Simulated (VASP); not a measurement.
Runs of VASP 6.6.1 on Al2Au. The structure is that of space group Fm-3m (No. 225), or close to it. The cells are those of the table. 

```csv
task,level,cell,k mesh,cutoff (eV),grid for exact exchange (PRECFOCK),share of exact exchange,screening parameter,gap on the mesh (eV),pressure (GPa)
single point,PBE-based screened hybrid with 25 % exact exchange,"a = 4.243 Å, angles 60.0°, 3 atoms",4 × 4 × 4,520,Normal,0.25,0.3 1/Å,none,0.3
single point,B3LYP,"a = 4.243 Å, angles 60.0°, 3 atoms",4 × 4 × 4,520,Normal,0.2,-,none,(a)
single point,PBEsol-based screened hybrid with 25 % exact exchange,"a = 4.243 Å, angles 60.0°, 3 atoms",4 × 4 × 4,520,Normal,0.25,0.207 1/Å,none,(b)
single point,PBEsol-based global hybrid with 25 % exact exchange,"a = 4.243 Å, angles 60.0°, 3 atoms",4 × 4 × 4,520,Normal,0.25,-,none,-2.4
relaxation of the atoms,PBE,"atoms relaxed from a = 4.243, b = 4.243, c = 4.200 Å, angles 60.3, 60.3, 60.7°, 3 atoms",7 × 7 × 7,450,-,-,-,none,3.2
relaxation of the atoms,PBE,"atoms relaxed from a = 4.243, b = 4.243, c = 4.221 Å, angles 60.2, 60.2, 60.3°, 3 atoms",7 × 7 × 7,450,-,-,-,none,3.2
single point,HSE06,"a = 4.243 Å, angles 60.0°, 3 atoms",4 × 4 × 4,520,Normal,0.25,0.2079 1/Å,none,0.0
```

Alike in all rows: potentials or basis VASP PAW PBE potentials, release 64 (Au, Al); no spin polarisation; smearing fermi-dirac 0.05 eV.

Task: Fill in the values left out.

Result: (a) 3.6; (b) -1.9.

Caveats: some runs use coarse meshes; spin-orbit coupling is left out, which moves the levels of the heavy elements; the PAW data sets were made with another functional, which shifts forces and pressure a little (at least some runs).

A k mesh can miss the band edges, and the runs leave out spin-orbit coupling on Au.

A gap of «none» marks levels without a gap at the run's occupations.

Time and hardware: 7 timed runs behind this (inputs of 3 atoms) needed 65 s to 36 min of wall time each (median 12 min), on one MPI rank of Intel Xeon 8259CL or virtual AMD Turin. Of these: PBE relaxation (2 runs), 65 to 71 s each; B3LYP single point, 12 min; HSE06 single point, 12 min. Launch command: `mpirun -np 1 vasp_std > vasp.out`. This isn't a like-for-like benchmark. The hosts were shared with other jobs, which can slow a run.
